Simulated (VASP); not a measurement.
# SnGeTe2 (P2_1/m) in VASP: a series of runs

SnGeTe2 is run at these levels: PBE; tasks: single point.

Program: VASP 6.6.1. These are calculated values, not measurements. Logs are shortened: lines on timing, memory, paths and dates and some standing lists are left out, and cuts for length are marked.

### 1 The cell of the first run

Symmetry: P2_1/m, No. 11, monoclinic system. The conventional cell has a = 4.780 Å, b = 4.075 Å, c = 11.960 Å, α = 90.00°, β = 90.00°, γ = 90.00°. Within 3.6 Å of Sn (site symmetry m) lie 5 Te at 2.72 to 3.58 Å. Ge (site symmetry m) has 5 Te at 2.72 to 3.58 Å within 3.6 Å. Te (site symmetry m) has 1 Sn at 2.72 Å and 4 Ge at 2.75 to 3.58 Å within 3.6 Å. Within 3.6 Å of Te (site symmetry m) lie 1 Ge at 2.72 Å and 4 Sn at 2.75 to 3.58 Å.

### 2 Single point, PBE

INCAR reads:

```
SYSTEM = SnGeTe2
  ALGO = Normal
  EDIFF = 1E-6
  ENCUT = 500
  GGA = PE
  GGA_COMPAT = .FALSE.
  ISIF = 2
  ISMEAR = 0
  LASPH = .TRUE.
  LCHARG = .TRUE.
  LELF = .TRUE.
  LREAL = .FALSE.
  LVHAR = .TRUE.
  LWAVE = .FALSE.
  NBANDS = 50
  NELM = 120
  PREC = Accurate
  SIGMA = 0.1
```

KPOINTS reads:

```
k-points
0
G
  4 4 2
  0 0 0
```

POSCAR reads:

```
SnGeTe2
1.0
    4.7804964300      0.0000000000      0.0000000000
    0.0000000000      4.0747557300      0.0000000000
    0.0000000000      0.0000000000     11.9603841900
Sn Ge Te
2 2 4
Direct
    0.3872196100      0.7500000000      0.6323416200
    0.6127803900      0.2500000000      0.3676583800
    0.1127803900      0.7500000000      0.1323416200
    0.8872196100      0.2500000000      0.8676583800
    0.5022179500      0.7500000000      0.8553769000
    0.9977820500      0.7500000000      0.3553769000
    0.4977820500      0.2500000000      0.1446231000
    0.0022179500      0.2500000000      0.6446231000
```

Potentials or basis: VASP PAW PBE potentials, release 64 (Sn_d, Ge_d, Te).

Command:

```console
$ cat potpaw_PBE.64/Sn_d/POTCAR potpaw_PBE.64/Ge_d/POTCAR potpaw_PBE.64/Te/POTCAR > POTCAR
$ mpirun -np 1 vasp_std > vasp.out
```

OUTCAR:

```text
SYSTEM = SnGeTe2
   EDIFF = 1E-6
   ENCUT = 500
   GGA = PE
   ISIF = 2
   ISMEAR = 0
   LASPH = .TRUE.
   LREAL = .FALSE.
   NELM = 120
   PREC = Accurate

 ion  position               nearest neighbor table
   1  0.387  0.750  0.632-   5 2.72   8 2.75   8 2.75   8 3.58   8 3.58
   2  0.613  0.250  0.368-   7 2.72   6 2.75   6 2.75   6 3.58   6 3.58
   3  0.113  0.750  0.132-   6 2.72   7 2.75   7 2.75
   4  0.887  0.250  0.868-   8 2.72   5 2.75   5 2.75
   5  0.502  0.750  0.855-   1 2.72   4 2.75   4 2.75
   6  0.998  0.750  0.355-   3 2.72   2 2.75   2 2.75   2 3.58   2 3.58
   7  0.498  0.250  0.145-   2 2.72   3 2.75   3 2.75
   8  0.002  0.250  0.645-   4 2.72   1 2.75   1 2.75   1 3.58   1 3.58

  LATTYP: Found a simple orthorhombic cell.
 ALAT       =     4.0747557300
 B/A-ratio  =     1.1731982840
 C/A-ratio  =     2.9352395536

  Lattice vectors:

 A1 = (   0.0000000000,  -4.0747557300,   0.0000000000)
 A2 = (   4.7804964300,   0.0000000000,   0.0000000000)
 A3 = (   0.0000000000,   0.0000000000,  11.9603841900)

Analysis of symmetry for initial positions (statically):
=====================================================================
 Subroutine PRICEL returns:
 Original cell was already a primitive cell.

 Routine SETGRP: Setting up the symmetry group for a
 simple orthorhombic supercell.

 Subroutine GETGRP returns: Found  4 space group operations
 (whereof  2 operations were pure point group operations)
 out of a pool of  8 trial point group operations.

The static configuration has the point symmetry S_2 .
 The point group associated with its full space group is C_2h.

Analysis of symmetry for dynamics (positions and initial velocities):
=====================================================================
 Subroutine PRICEL returns:
 Original cell was already a primitive cell.

 Routine SETGRP: Setting up the symmetry group for a
 simple orthorhombic supercell.

 Subroutine GETGRP returns: Found  4 space group operations
 (whereof  2 operations were pure point group operations)
 out of a pool of  8 trial point group operations.

The dynamic configuration has the point symmetry S_2 .
 The point group associated with its full space group is C_2h.

 Subroutine INISYM returns: Found  4 space group operations
 (whereof  2 operations are pure point group operations),
 and found     1 'primitive' translations

----------------------------------------------------------------------------------------

[... 103 lines left out ...]
   ISIF   =      2    stress and relaxation
   ISYM   =      2    0-nonsym 1-usesym 2-fastsym
   POTIM  = 0.5000    time-step for ionic-motion
   TEBEG  =    0.0;   TEEND  =   0.0 temperature during run
   PSTRESS=    0.0 pullay stress
   NELECT =      80.0000    total number of electrons
   NUPDOWN=      -1.0000    fix difference up-down
   EMIN   =  10.00;   EMAX   =-10.00  energy-range for DOS
   EFERMI =   0.00;   METHOD = LEGACY
   ISMEAR =     0;   SIGMA  =   0.10  broadening in eV -4-tet -1-fermi 0-gaus
   EFERMI_NEDOS =   21; number of points for ismear=-14 and -15
   IALGO  =     38    algorithm
   IMIX   =      4    mixing-type and parameters
     AMIX     =   0.40;   BMIX     =  1.00
     AMIX_MAG =   1.60;   BMIX_MAG =  1.00
  volume/ion in A,a.u.               =      29.12       196.53
  Fermi-wavevector in a.u.,A,eV,Ry     =   1.146388  2.166359 17.880847  1.314205
  Thomas-Fermi vector in A             =   2.283072
   LORBIT       =      0    0 simple, 1 ext, 2 COOP (PROOUT), +10 PAW based schemes
   GGA     = PE    functional components
   LHFCALC =     F    Hartree Fock is set to
   AEXX    =    0.0000 exact exchange contribution
   IVDW    =     0    specifies the selected vdW correction
   LEPSILON=     F    determine dielectric tensor
   LRPA    =     F    only Hartree local field effects (RPA)
 non-spin polarized calculation
 Gauss-broadening in eV      SIGMA  =   0.10
  energy-cutoff  :      500.00
  volume of cell :      232.98
 maximum number of plane-waves:      5940
 NGX is ok and might be reduce to    36
   NGX = 17   NGY = 15   NGZ = 43

 number of electron      79.9999985 magnetization

 Free energy of the ion-electron system (eV)
  ---------------------------------------------------
  ext. energy  EPLUGINS =         0.00000000
  ---------------------------------------------------
  free energy    TOTEN  =       -29.39586232 eV

  energy without entropy =      -29.39580294  energy(sigma->0) =      -29.39583263

 E-fermi :   6.5132     XC(G=0):  -9.5633

 val. band max:        6.3107373443   @ k =   0.0000   0.0000   0.0000
 cond. band min:       6.7153385558   @ k =   0.0000   0.0000   0.0000
 fundamental gap:      0.4046012115
 Fermi energy:         6.5131743400

 k-point     1 :       0.0000    0.0000    0.0000
  band No.  band energies     occupation
      1     -18.4542      2.00000
      2     -18.4535      2.00000
      3     -18.4526      2.00000
      4     -18.4525      2.00000
      5     -18.4299      2.00000
      6     -18.4290      2.00000
[... 943 lines left out ...]
     49      12.0143      0.00000
     50      12.0150      0.00000

------------------------ aborting loop because EDIFF is reached ----------------------------------------

  FORCE on cell =-STRESS in cart. coord.  units (eV):
  Direction    XX          YY          ZZ          XY          YZ          ZX
  --------------------------------------------------------------------------------------
  -------------------------------------------------------------------------------------
  Total        8.9930290     12.7331072     10.8808716      0.0000000      0.0000000      0.8245507
  in kB       61.8438997     87.5639351     74.8263496      0.0000000      0.0000000      5.6703290
  external PRESSURE =      74.7447282 kB  Pullay stress =       0.0000000 kB

 VOLUME and BASIS-vectors are now :
 -----------------------------------------------------------------------------
  energy-cutoff  :      500.00
  volume of cell :      232.98
      direct lattice vectors                 reciprocal lattice vectors
     4.780496430  0.000000000  0.000000000     0.209183296  0.000000000  0.000000000
     0.000000000  4.074755730  0.000000000     0.000000000  0.245413484  0.000000000
     0.000000000  0.000000000 11.960384190     0.000000000  0.000000000  0.083609354

 POSITION                                       TOTAL-FORCE (eV/Angst)
 -----------------------------------------------------------------------------------
      1.85110      3.05607      7.56305         1.506808      0.000000     -1.660841
      2.92939      1.01869      4.39734        -1.506808      0.000000      1.660841
      0.53915      3.05607      1.58286        -0.210741      0.000000     -0.327105
      4.24135      1.01869     10.37753         0.210741      0.000000      0.327105
      2.40085      3.05607     10.23064        -0.030150      0.000000      1.544912
      4.76989      3.05607      4.25044         1.631241      0.000000      0.109579
      2.37965      1.01869      1.72975         0.030150      0.000000     -1.544912
      0.01060      1.01869      7.70994        -1.631241     -0.000000     -0.109579
 -----------------------------------------------------------------------------------
    total drift:                                0.000000      0.000000      0.000000

  FREE ENERGIE OF THE ION-ELECTRON SYSTEM (eV)
  ---------------------------------------------------
  free  energy   TOTEN  =       -29.3958623239 eV

  energy  without entropy=      -29.3958029393  energy(sigma->0) =      -29.39583263
```

OSZICAR:

```text
N       E                     dE             d eps       ncg     rms          rms(c)
DAV:   1     0.813395532657E+03    0.81340E+03   -0.35554E+04  2190   0.251E+03
DAV:   2     0.135909438914E+03   -0.67749E+03   -0.64797E+03  1800   0.749E+02
DAV:   3    -0.172692165837E+02   -0.15318E+03   -0.14718E+03  2044   0.217E+02
DAV:   4    -0.290949684401E+02   -0.11826E+02   -0.11623E+02  2136   0.670E+01
DAV:   5    -0.295024903992E+02   -0.40752E+00   -0.40632E+00  2246   0.129E+01    0.119E+01
DAV:   6    -0.294192306407E+02    0.83260E-01   -0.22622E-01  2570   0.266E+00    0.776E+00
DAV:   7    -0.294004123689E+02    0.18818E-01   -0.17612E-01  2200   0.196E+00    0.880E-01
DAV:   8    -0.293959608206E+02    0.44515E-02   -0.17303E-02  2160   0.915E-01    0.453E-01
DAV:   9    -0.293958091425E+02    0.15168E-03   -0.32385E-03  2286   0.257E-01    0.134E-01
DAV:  10    -0.293958372439E+02   -0.28101E-04   -0.24871E-04  2402   0.716E-02    0.420E-02
DAV:  11    -0.293958632352E+02   -0.25991E-04   -0.37839E-05  1906   0.289E-02    0.278E-02
DAV:  12    -0.293958623239E+02    0.91128E-06   -0.61809E-06  1750   0.138E-02
   1 F= -.29395862E+02 E0= -.29395833E+02  d E =-.593846E-04
```

It took 5 min on 1 thread of Intel Xeon 8259CL, shared host; peak memory 0.41 GiB.

What came out:

* Free energy: -29.3959 eV
* Pressure: 7.5 GPa
* Largest force: 2.243 eV/Å
* Band gap on the k mesh: 0.40 eV

Forces in eV/Å, atoms in the order of the input:
```
Sn   1.507  0.000 -1.661
Sn  -1.507  0.000  1.661
Ge  -0.211  0.000 -0.327
Ge   0.211  0.000  0.327
Te  -0.030  0.000  1.545
Te   1.631  0.000  0.110
Te   0.030  0.000 -1.545
Te  -1.631  0.000 -0.110
```

Caveat: the cell stands under pressure; spin-orbit coupling is left out, which moves the levels of the heavy elements; forces of over 1 eV/Å act on the atoms, so gaps and moduli don't describe the material at rest.

(Part 1 of 2 ends here.)
